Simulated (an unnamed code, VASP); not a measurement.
# Two plane-wave programs on Zn2Cl

Contents of INCAR:

```
PREC = Accurate
ENCUT = 500
EDIFF = 1E-7
ISMEAR = 0
SIGMA = 0.2
LREAL = F
LASPH = T
NELM = 120
ALGO = Normal
ISIF = 3
LWAVE = F
LCHARG = F
GGA = PE
IBRION = 2
NSW = 36
EDIFFG = -0.08
GGA_COMPAT = F
NELMIN = 4
```

File KPOINTS:

```
Automatic mesh
0
Gamma
  5 5 4
```

POSCAR

```
Zn2Cl
1.0
    3.7109583700      0.0000000000      0.0000000000
    0.0000000000      3.7109583700      0.0000000000
    0.0000000000      0.0000000000      4.5506043100
Zn Cl
2 1
Direct
    0.5000000000      0.5000000000      0.0000000000
    0.0000000000      0.0000000000      0.0000000000
    0.5000000000      0.5000000000      0.5000000000
```

Input for the unnamed code:

```yaml
crystal:
  lattice:
    - [3.71095837, 0.0, 0.0]
    - [0.0, 3.71095837, 0.0]
    - [0.0, 0.0, 4.55060431]
  atoms:
    - { symbol: Zn, position: [0.5, 0.5, 0.0] }
    - { symbol: Zn, position: [0.0, 0.0, 0.0] }
    - { symbol: Cl, position: [0.5, 0.5, 0.5] }
basis:
  ecutwfc: 420
kpoints:
  mp_grid: { grid: [5, 5, 4] }
hamiltonian:
  xc: pbe
scf:
  occupations: { method: gaussian, width: 0.2 }
  lower_state_search: "off"
output:
  forces: true
  stress: true
  eigenvalues: true
relax:
  adjacent_minimum: "off"
  f_tol: 0.08
  max_steps: 16
  cell: { stress_tol: 0.8 }
```

Alike in both runs: task relaxation of cell and atoms; functional PBE; k mesh 5 × 5 × 4; occupations gaussian, width 0.2 eV; no spin polarisation.

|  | VASP | unnamed code |
| --- | --- | --- |
| version | VASP 6.6.1 | unnamed code |
| potentials or method | VASP PAW PBE potentials, release 64 (Zn, Cl) | scalar-relativistic, plane waves, PAW |
| plane-wave cutoff (eV) | 500 | 420 |
| valence electrons in the cell | 31 | 31 |

```tsv
	VASP	unnamed code	unnamed code less VASP
gap on the k mesh at the Fermi level, each at its own relaxed structure (eV)	none	none	-
relaxed volume (Å³/atom)	22.41	22.09	-0.326
relaxed length of the cell vector where the two differ most in proportion (Å)	3.690	3.667	-0.0232
```

A gap of «none» marks a metal or a gap that the smearing closes.

Run times:

- unnamed code: 9 s of wall time on 1 thread of an Arm Neoverse V1, started by `dft run input.yaml --threads 1 --pin off --max-ram 2560MiB --backend cpu --events-out ev --progress --plain --runs-dir out`.

Each time is that of a single run on a shared host, so it is rough. The unnamed code's time covers its whole relaxation, of 5 steps. The unnamed code was a development build. These times show the scale of the cost.
